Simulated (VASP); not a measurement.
Set up this calculation in VASP 6.6.1, as the native input.

* Task: single point
* Functional: LDA
* Potentials or basis: VASP PAW LDA potentials, release 64 (Nb_sv, P)
* Cutoff: 520 eV
* k mesh: 11 × 11 × 11
* Occupations: fermi-dirac, width 0.05 eV
* Spin: no spin polarisation
* Hubbard terms: Nb d U = 5.0 eV
* Dipole correction: no
* Further INCAR settings: ALGO = Normal; EDIFF = 1e-06; NBANDS = 26

The structure of NbP lies in POSCAR:

```
NbP
1.0
   -1.6749232544      1.6749232544      5.7401081759
    1.6749232544     -1.6749232544      5.7401081759
    1.6749232544      1.6749232544     -5.7401081759
Nb P
2 2
Direct
    0.2498808000      0.7498808000      0.5000000000
    0.4998808000      0.4998808000      0.0000000000
    0.8327477700      0.3327477700      0.5000000000
    0.0827477700      0.0827477700      0.0000000000
```

These files were run (other wordings do the same):

INCAR

```
SYSTEM = NbP
PREC = Accurate ; ENCUT = 520
EDIFF = 1E-6 ; ISMEAR = -1
SIGMA = 0.05 ; LREAL = .FALSE.
LASPH = .TRUE. ; NELM = 150
ALGO = Normal ; ISIF = 2
LWAVE = .FALSE. ; LCHARG = .TRUE.
LMAXMIX = 4 ; LDAU = .TRUE.
LDAUTYPE = 2 ; LDAUL = 2 -1
LDAUU = 5 0 ; LDAUJ = 0 0
LDAUPRINT = 1 ; GGA = CA
LELF = .TRUE. ; LVHAR = .TRUE.
NBANDS = 26
```

KPOINTS

```
Automatic mesh
0
G
  11 11 11
  0 0 0
```

Potentials or basis: VASP PAW LDA potentials, release 64 (Nb_sv, P).

Command:

```bash
$ cat potpaw_LDA.64/Nb_sv/POTCAR potpaw_LDA.64/P/POTCAR > POTCAR
$ mpirun -np 1 vasp_std > vasp.out
```

It gave:

```json
{
  "Pressure": "-2.2 GPa",
  "Band gap on the k mesh": "zero (bands 18 and 19 overlap by 0.02 eV)"
}
```

Caveat: U without spin polarisation on a metal has little footing; the U is typed as a test and isn't derived for this compound.

Wall time 5.3 min on 1 thread of Intel(R) Xeon(R) Platinum 8488C (Sapphire Rapids), with other jobs on the host, peak memory 0.36 GiB.
